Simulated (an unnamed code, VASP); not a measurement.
# Two plane-wave programs on SnO2

```
CELL_PARAMETERS angstrom
-0.02543 2.54255 2.54255
2.54255 -0.02543 2.54255
2.51713 2.51713 0.00000
ATOMIC_POSITIONS crystal
Sn 0.00000 0.00000 0.00000
O 0.25000 0.25000 0.25000
O 0.75000 0.75000 0.75000
```

Change from the starting cell: strain e6 = -0.02, atoms carried along.

Alike in both runs: task single point; functional PBEsol; k mesh 10 × 10 × 10; occupations gaussian, width 0.05 eV; no spin polarisation.

|  | VASP | unnamed code |
| --- | --- | --- |
| version | VASP 6.6.1 | unnamed code |
| potentials or method | VASP PAW PBE potentials, release 64 (Sn_d, O) | scalar-relativistic, plane waves, PAW |
| plane-wave cutoff (eV) | 520 | 420 |
| valence electrons in the cell | 26 | 26 |

```csv
,VASP,unnamed code,unnamed code less VASP
gap on the k mesh at the Fermi level (eV),0.11,0.11,+0.004
least direct gap on the mesh (eV),1.42,1.42,+0.001
pressure (GPa),0.5,0.0,-0.56
"traceless stress, the component that is largest in VASP (GPa)",0.46,0.40,-0.063
rms of the force components (eV/Å),0.027,0.025,-0.0024
```

VASP's potentials were made for PBE, not for PBEsol. Atom by atom the forces differ by 0.002 eV/Å (rms over components). With one functional, cell and mesh, what is left measures potentials, basis and numerics.

Run times:

- unnamed code: 1.6 s of wall time on 4 threads (processor not recorded), started by `dft run input.yaml --threads 4 --pin off --max-ram 4096MiB --backend cpu --events-out ev --progress --plain --runs-dir out`.

Each time is that of a single run on a host shared with other jobs, which can slow it. A run may also have computed things that aren't shown. The unnamed code was a development build. These times show the scale of the cost.
